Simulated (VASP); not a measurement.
# InAs (F-43m) in VASP: notebook

Aim: see how the results for InAs move with the level of theory and the settings. Levels: HSE06, r2SCAN. Tasks: single point.

Program: VASP 6.6.1. These are calculated values, not measurements. Logs are shortened: lines on timing, memory, paths and dates and some standing lists are left out, and cuts for length are marked.

**1. The cell of the first run**

It takes space group F-43m (No. 216, cubic). The conventional cell has a = 6.096 Å, b = 6.096 Å, c = 6.096 Å, α = 90.00°, β = 90.00°, γ = 90.00°. Within 3.5 Å of In (site symmetry -43m) lie 4 As at 2.64 Å. As (site symmetry -43m) has 4 In at 2.64 Å within 3.5 Å.

**2. Single point, HSE06**

POSCAR reads:

```
InAs
1.0
   12.1910140000      0.0000000000      0.0000000000
    0.0000000000     12.1910140000      0.0000000000
    0.0000000000      0.0000000000     12.1910140000
In As
32 32
Direct
    0.0000000000      0.0000000000      0.0000000000
    0.0000000000      0.0000000000      0.5000000000
    0.0000000000      0.5000000000      0.0000000000
    0.0000000000      0.5000000000      0.5000000000
    0.5000000000      0.0000000000      0.0000000000
    0.5000000000      0.0000000000      0.5000000000
    0.5000000000      0.5000000000      0.0000000000
    0.5000000000      0.5000000000      0.5000000000
    0.2500000000      0.2500000000      0.0000000000
    0.2500000000      0.2500000000      0.5000000000
    0.2500000000      0.7500000000      0.0000000000
    0.2500000000      0.7500000000      0.5000000000
    0.7500000000      0.2500000000      0.0000000000
    0.7500000000      0.2500000000      0.5000000000
    0.7500000000      0.7500000000      0.0000000000
    0.7500000000      0.7500000000      0.5000000000
    0.2500000000      0.0000000000      0.2500000000
    0.2500000000      0.0000000000      0.7500000000
    0.2500000000      0.5000000000      0.2500000000
    0.2500000000      0.5000000000      0.7500000000
    0.7500000000      0.0000000000      0.2500000000
    0.7500000000      0.0000000000      0.7500000000
    0.7500000000      0.5000000000      0.2500000000
    0.7500000000      0.5000000000      0.7500000000
    0.0000000000      0.2500000000      0.2500000000
    0.0000000000      0.2500000000      0.7500000000
    0.0000000000      0.7500000000      0.2500000000
    0.0000000000      0.7500000000      0.7500000000
    0.5000000000      0.2500000000      0.2500000000
    0.5000000000      0.2500000000      0.7500000000
    0.5000000000      0.7500000000      0.2500000000
    0.5000000000      0.7500000000      0.7500000000
    0.1250000000      0.1250000000      0.1250000000
    0.1250000000      0.1250000000      0.6250000000
    0.1250000000      0.6250000000      0.1250000000
    0.1250000000      0.6250000000      0.6250000000
    0.6250000000      0.1250000000      0.1250000000
    0.6250000000      0.1250000000      0.6250000000
    0.6250000000      0.6250000000      0.1250000000
    0.6250000000      0.6250000000      0.6250000000
    0.3750000000      0.3750000000      0.1250000000
    0.3750000000      0.3750000000      0.6250000000
    0.3750000000      0.8750000000      0.1250000000
    0.3750000000      0.8750000000      0.6250000000
    0.8750000000      0.3750000000      0.1250000000
    0.8750000000      0.3750000000      0.6250000000
    0.8750000000      0.8750000000      0.1250000000
    0.8750000000      0.8750000000      0.6250000000
    0.3750000000      0.1250000000      0.3750000000
    0.3750000000      0.1250000000      0.8750000000
    0.3750000000      0.6250000000      0.3750000000
    0.3750000000      0.6250000000      0.8750000000
    0.8750000000      0.1250000000      0.3750000000
    0.8750000000      0.1250000000      0.8750000000
    0.8750000000      0.6250000000      0.3750000000
    0.8750000000      0.6250000000      0.8750000000
    0.1250000000      0.3750000000      0.3750000000
    0.1250000000      0.3750000000      0.8750000000
    0.1250000000      0.8750000000      0.3750000000
    0.1250000000      0.8750000000      0.8750000000
    0.6250000000      0.3750000000      0.3750000000
    0.6250000000      0.3750000000      0.8750000000
    0.6250000000      0.8750000000      0.3750000000
    0.6250000000      0.8750000000      0.8750000000
```

INCAR.step1 reads:

```
SYSTEM = InAs
PREC     = Accurate       ! precision mode
ENCUT    = 520            ! plane-wave cutoff, eV
EDIFF    = 1E-5           ! SCF threshold, eV
ISMEAR   = -1             ! smearing method
SIGMA    = 0.05           ! smearing width, eV
LREAL    = Auto         
LASPH    = .True.         ! aspherical terms in the spheres
NELM     = 100            ! most SCF steps
ALGO     = Normal         ! electronic algorithm
ISIF     = 2              ! what is computed and relaxed
LWAVE    = .True.         ! write WAVECAR
LCHARG   = .False.        ! write CHGCAR
GGA      = PE             ! functional
NBANDS   = 326            ! bands
LUSENCCL = .False.
```

INCAR.step2 reads:

```
SYSTEM = InAs
PREC     = Accurate       ! precision mode
ENCUT    = 520            ! plane-wave cutoff, eV
EDIFF    = 1E-6           ! SCF threshold, eV
ISMEAR   = -1             ! smearing method
SIGMA    = 0.05           ! smearing width, eV
LREAL    = Auto         
LASPH    = .True.         ! aspherical terms in the spheres
NELM     = 100            ! most SCF steps
ALGO     = Normal         ! electronic algorithm
ISIF     = 2              ! what is computed and relaxed
LWAVE    = .False.        ! write WAVECAR
LCHARG   = .False.        ! write CHGCAR
GGA      = PE             ! functional
LHFCALC  = .True.         ! exact exchange
HFSCREEN = 0.2079         ! screening, 1/A
PRECFOCK = Fast         
ISTART   = 1            
NBANDS   = 326            ! bands
LUSENCCL = .False.
```

KPOINTS reads:

```
Automatic mesh
0
Gamma
  1 1 1
  0 0 0
```

Potentials or basis: VASP PAW PBE potentials, release 64 (In_d, As).

Run with:

```
> cat potpaw_PBE.64/In_d/POTCAR potpaw_PBE.64/As/POTCAR > POTCAR
> cp INCAR.step1 INCAR
> mpirun -np 1 vasp_gam > vasp.out
> cp INCAR.step2 INCAR
> mpirun -np 1 vasp_gam > vasp.out
```

OUTCAR:

```text
SYSTEM = InAs
   PREC = Accurate
   ENCUT = 520
   EDIFF = 1E-6
   ISMEAR = -1
   LREAL = Auto
   LASPH = .True.
   NELM = 100
   ISIF = 2
   GGA = PE
   LHFCALC = .True.
   HFSCREEN = 0.2079
   PRECFOCK = Fast
   ISTART = 1

 ion  position               nearest neighbor table
   1  0.000  0.000  0.000-  33 2.64  47 2.64  54 2.64  60 2.64
   2  0.000  0.000  0.500-  34 2.64  48 2.64  53 2.64  59 2.64
   3  0.000  0.500  0.000-  35 2.64  45 2.64  56 2.64  58 2.64
   4  0.000  0.500  0.500-  36 2.64  46 2.64  55 2.64  57 2.64
   5  0.500  0.000  0.000-  37 2.64  43 2.64  50 2.64  64 2.64
   6  0.500  0.000  0.500-  38 2.64  44 2.64  49 2.64  63 2.64
[... 56 lines left out ...]
  63  0.625  0.875  0.375-   6 2.64  16 2.64  21 2.64  31 2.64
  64  0.625  0.875  0.875-   5 2.64  15 2.64  22 2.64  32 2.64

  LATTYP: Found a simple cubic cell.
 ALAT       =    12.1910140000

  Lattice vectors:

 A1 = (  12.1910140000,   0.0000000000,   0.0000000000)
 A2 = (   0.0000000000,  12.1910140000,   0.0000000000)
 A3 = (   0.0000000000,   0.0000000000,  12.1910140000)

Analysis of symmetry for initial positions (statically):
=====================================================================
 Subroutine PRICEL returns following result:

  LATTYP: Found a face centered cubic cell.
 ALAT       =     6.0955070000

  Lattice vectors:

 A1 = (   3.0477535000,  -3.0477535000,   0.0000000000)
 A2 = (   3.0477535000,   0.0000000000,   3.0477535000)
 A3 = (   0.0000000000,  -3.0477535000,   3.0477535000)

  32 primitive cells build up your supercell.

 Routine SETGRP: Setting up the symmetry group for a
 simple cubic supercell.

 Subroutine GETGRP returns: Found 24 space group operations
 (whereof 24 operations were pure point group operations)
 out of a pool of 48 trial point group operations.

The static configuration has the point symmetry T_d .

Analysis of symmetry for dynamics (positions and initial velocities):
=====================================================================
 Subroutine PRICEL returns following result:

  LATTYP: Found a face centered cubic cell.
 ALAT       =     6.0955070000

  Lattice vectors:

 A1 = (   3.0477535000,  -3.0477535000,   0.0000000000)
 A2 = (   3.0477535000,   0.0000000000,   3.0477535000)
 A3 = (   0.0000000000,  -3.0477535000,   3.0477535000)

  32 primitive cells build up your supercell.

 Routine SETGRP: Setting up the symmetry group for a
 simple cubic supercell.

 Subroutine GETGRP returns: Found 24 space group operations
 (whereof 24 operations were pure point group operations)
 out of a pool of 48 trial point group operations.

The dynamic configuration has the point symmetry T_d .

 Subroutine INISYM returns: Found 24 space group operations
 (whereof 24 operations are pure point group operations),
 and found    32 'primitive' translations

----------------------------------------------------------------------------------------

                                     Primitive cell

  volume of cell :      56.6200

  direct lattice vectors                    reciprocal lattice vectors
     3.047753500 -3.047753500  0.000000000     0.164055262 -0.164055262 -0.164055262
     3.047753500  0.000000000  3.047753500     0.164055262  0.164055262  0.164055262
     0.000000000 -3.047753500  3.047753500    -0.164055262 -0.164055262  0.164055262

  length of vectors
     4.310174334  4.310174334  4.310174334     0.284152050  0.284152050  0.284152050

  position of ions in fractional coordinates (direct lattice)
     0.000000000  0.000000000  0.000000000
     0.750000000  0.750000000  0.750000000

  ion indices of the primitive-cell ions
   primitive index   ion index
                 1           1
                 2          33

----------------------------------------------------------------------------------------

 KPOINTS: Automatic mesh

Automatic generation of k-mesh.
 Grid dimensions read from file:
 generate k-points for:    1    1    1

 Generating k-lattice:

  Cartesian coordinates                     Fractional coordinates (reciprocal lattice)
     0.082027631  0.000000000  0.000000000     1.000000000  0.000000000  0.000000000
     0.000000000  0.082027631  0.000000000     0.000000000  1.000000000  0.000000000
     0.000000000  0.000000000  0.082027631     0.000000000  0.000000000  1.000000000

  Length of vectors
     0.082027631  0.082027631  0.082027631

  Shift w.r.t. Gamma in fractional coordinates (k-lattice)
     0.000000000  0.000000000  0.000000000

 Subroutine IBZKPT returns following result:
 ===========================================

 Found      1 irreducible k-points:

 Following reciprocal coordinates:
            Coordinates               Weight
  0.000000  0.000000  0.000000      1.000000
   k-points           NKPTS =      1   k-points in BZ     NKDIM =      1   number of bands    NBANDS=    326
   number of dos      NEDOS =    301   number of ions     NIONS =     64
   total plane-waves  NPLWV = 884736
   dimension x,y,z NGX =    96 NGY =   96 NGZ =   96
   dimension x,y,z NGXF=   192 NGYF=  192 NGZF=  192
   ions per type =              32  32
   NGX,Y,Z   is equivalent  to a cutoff of  13.09, 13.09, 13.09 a.u.
   NGXF,Y,Z  is equivalent  to a cutoff of  26.18, 26.18, 26.18 a.u.
 SYSTEM =  InAs
   PREC   = accura    normal or accurate (medium, high low for compatibility)
   ISTART =      1    job   : 0-new  1-cont  2-samecut
   ICHARG =      0    charge: 1-file 2-atom 10-const
   ISPIN  =      1    spin polarized calculation?
   LNONCOLLINEAR =      F non collinear calculations
   LSORBIT =      F    spin-orbit coupling
   LASPH  =      T    aspherical Exc in radial PAW
   ENCUT  =  520.0 eV  38.22 Ry    6.18 a.u.  22.67 22.67 22.67*2*pi/ulx,y,z
   NELM   =    100;   NELMIN=  2; NELMDL=  0     # of ELM steps
   EDIFF  = 0.1E-05   stopping-criterion for ELM
   LREAL  =      T    real-space projection
   EDIFFG = 0.1E-04   stopping-criterion for IOM
   NSW    =      0    number of steps for IOM
   IBRION =     -1    ionic relax: 0-MD 1-quasi-New 2-CG
   NFREE  =      0    steps in history (QN), initial steepest desc. (CG)
   ISIF   =      2    stress and relaxation
   ISYM   =      3    0-nonsym 1-usesym 2-fastsym
   POTIM  = 0.5000    time-step for ionic-motion
   TEBEG  =    0.0;   TEEND  =   0.0 temperature during run
   PSTRESS=    0.0 pullay stress
   NELECT =     576.0000    total number of electrons
   NUPDOWN=      -1.0000    fix difference up-down
   EMIN   =  10.00;   EMAX   =-10.00  energy-range for DOS
   EFERMI =   0.00;   METHOD = LEGACY
   ISMEAR =    -1;   SIGMA  =   0.05  broadening in eV -4-tet -1-fermi 0-gaus
   EFERMI_NEDOS =   21; number of points for ismear=-14 and -15
   IALGO  =     38    algorithm
   IMIX   =      1    mixing-type and parameters
     AMIX     =   0.40;   BMIX     =  1.00
     AMIX_MAG =   1.60;   BMIX_MAG =  1.00
  volume/ion in A,a.u.               =      28.31       191.05
  Fermi-wavevector in a.u.,A,eV,Ry     =   1.117316  2.111420 16.985431  1.248394
  Thomas-Fermi vector in A             =   2.253937
   LORBIT       =      0    0 simple, 1 ext, 2 COOP (PROOUT), +10 PAW based schemes
   GGA     = PE    functional components
   LHFCALC =     T    Hartree Fock is set to
   PRECFOCK=fast      Normal, Fast or Accurate (Low or Medium for compatibility)
   ENCUT4O =  -1.0   cutoff for four orbital integrals eV
   NKREDX  =     1    reduce k-point grid by
   NKREDY  =     1    reduce k-point grid by
   NKREDZ  =     1    reduce k-point grid by
   AEXX    =    0.2500 exact exchange contribution
   HFSCREEN=    0.2079 screening length (either q_TF or 0.3 A-1)
   HFSCREENC=   0.2079 screening length for correlation (either q_TF or 0.3 A-1)
   ENCUTFOCK=  -1.0 apply spherical cutoff to Coloumb kernel
   IVDW    =     0    specifies the selected vdW correction
   LEPSILON=     F    determine dielectric tensor
   LRPA    =     F    only Hartree local field effects (RPA)
 non-spin polarized calculation
  energy-cutoff  :      520.00
  volume of cell :     1811.84
 maximum number of plane-waves:     24347
 NGX is ok and might be reduce to    90

 number of electron     575.9999977 magnetization

 Free energy of the ion-electron system (eV)
  ---------------------------------------------------
  ext. energy  EPLUGINS =         0.00000000
  ---------------------------------------------------
  free energy    TOTEN  =      -291.29274416 eV

  energy without entropy =     -291.27124546  energy(sigma->0) =     -291.28199481

 E-fermi :   4.1297     XC(G=0):  -7.4814

 val. band max:        3.8785803840   @ k =   0.0000   0.0000   0.0000
 cond. band min:       4.3252026475   @ k =   0.0000   0.0000   0.0000
 fundamental gap:      0.4466222635
 Fermi energy:         4.1296882983

 k-point     1 :       0.0000    0.0000    0.0000
  band No.  band energies     occupation
      1     -12.3939      2.00000
      2     -12.3939      2.00000
      3     -12.3939      2.00000
      4     -12.3718      2.00000
      5     -12.3718      2.00000
      6     -12.3718      2.00000
[... 292 lines left out ...]
    299       6.6144      0.00000
    300       6.8251      0.00000
 [bands above 300 left out]

------------------------ aborting loop because EDIFF is reached ----------------------------------------

  FORCE on cell =-STRESS in cart. coord.  units (eV):
  Direction    XX          YY          ZZ          XY          YZ          ZX
  --------------------------------------------------------------------------------------
  -------------------------------------------------------------------------------------
  Total        4.6998143      4.6998143      4.6998143     -0.0000000     -0.0000000      0.0000000
  in kB        4.1559641      4.1559641      4.1559641     -0.0000000     -0.0000000      0.0000000
  external PRESSURE =       4.1559641 kB  Pullay stress =       0.0000000 kB

 VOLUME and BASIS-vectors are now :
 -----------------------------------------------------------------------------
  energy-cutoff  :      520.00
  volume of cell :     1811.84
      direct lattice vectors                 reciprocal lattice vectors
    12.191014000  0.000000000  0.000000000     0.082027631  0.000000000  0.000000000
     0.000000000 12.191014000  0.000000000     0.000000000  0.082027631  0.000000000
     0.000000000  0.000000000 12.191014000     0.000000000  0.000000000  0.082027631

 POSITION                                       TOTAL-FORCE (eV/Angst)
 -----------------------------------------------------------------------------------
      0.00000      0.00000      0.00000        -0.000000      0.000000     -0.000000
      0.00000      0.00000      6.09551        -0.000000     -0.000000     -0.000000
      0.00000      6.09551      0.00000        -0.000000     -0.000000     -0.000000
      0.00000      6.09551      6.09551        -0.000000     -0.000000     -0.000000
      6.09551      0.00000      0.00000        -0.000000     -0.000000     -0.000000
      6.09551      0.00000      6.09551        -0.000000      0.000000     -0.000000
[... 56 lines left out ...]
      7.61938     10.66714      4.57163         0.000000      0.000000      0.000000
      7.61938     10.66714     10.66714         0.000000      0.000000      0.000000
 -----------------------------------------------------------------------------------
    total drift:                               -0.000052      0.000007     -0.000003

  FREE ENERGIE OF THE ION-ELECTRON SYSTEM (eV)
  ---------------------------------------------------
  free  energy   TOTEN  =      -291.2927441622 eV

  energy  without entropy=     -291.2712454594  energy(sigma->0) =     -291.28199481
```

Wall time 27 min (1 × NVIDIA H100 80GB with 1 thread of AMD EPYC 7R13 (Zen 3), shared host); peak memory 2 GiB.

What came out:

* Free energy: -291.2927 eV
* Pressure: 0.4 GPa

Caveat: the k points lie up to 0.52 Å⁻¹ apart; the PAW data sets were made with another functional, which shifts forces and pressure a little; spin-orbit coupling is left out, which moves the levels of the heavy elements.

**3. Single point, r2SCAN**

POSCAR is that of step 2.

INCAR.step1 reads:

```
ALGO = Normal
EDIFF = 1E-4
ENCUT = 520
GGA = PE
ISMEAR = -1
LASPH = T
LCHARG = F
LREAL = Auto
LWAVE = T
NBANDS = 326
NELM = 80
PREC = Accurate
SIGMA = 0.05
```

INCAR.step2 reads:

```
ALGO = Normal
EDIFF = 1E-6
ENCUT = 520
ISIF = 2
ISMEAR = -1
ISTART = 1
LASPH = T
LCHARG = F
LMIXTAU = T
LREAL = Auto
LWAVE = F
METAGGA = R2SCAN
NBANDS = 326
NELM = 80
PREC = Accurate
SIGMA = 0.05
```

KPOINTS reads:

```
k-points
0
Gamma
  1 1 1
```

Potentials or basis: VASP PAW PBE potentials, release 64 (In_d, As).

Run with:

```
> cat potpaw_PBE.64/In_d/POTCAR potpaw_PBE.64/As/POTCAR > POTCAR
> cp INCAR.step1 INCAR
> mpirun -np 1 vasp_gam > vasp.out
> cp INCAR.step2 INCAR
> mpirun -np 1 vasp_gam > vasp.out
```

Run time: 1.5 h. Hardware: 1 thread of Oxide Virtual Turin-like, shared host; peak memory 1.9 GiB.

Results (log left out):

```
Free energy : -1213.5564 eV
Pressure    : 0.9 GPa
```

Levels at points of the mesh, in eV from the Fermi level:
```tsv
k point	band 285	band 286	band 287	band 288	band 289	band 290	band 291	band 292
(0.00, 0.00, 0.00)	-1.07	-0.09	-0.09	-0.09	0.01	1.15	1.15	1.15
```

Caveat: the k points lie up to 0.52 Å⁻¹ apart; the PAW data sets were made with another functional, which shifts forces and pressure a little; spin-orbit coupling is left out, which moves the levels of the heavy elements.
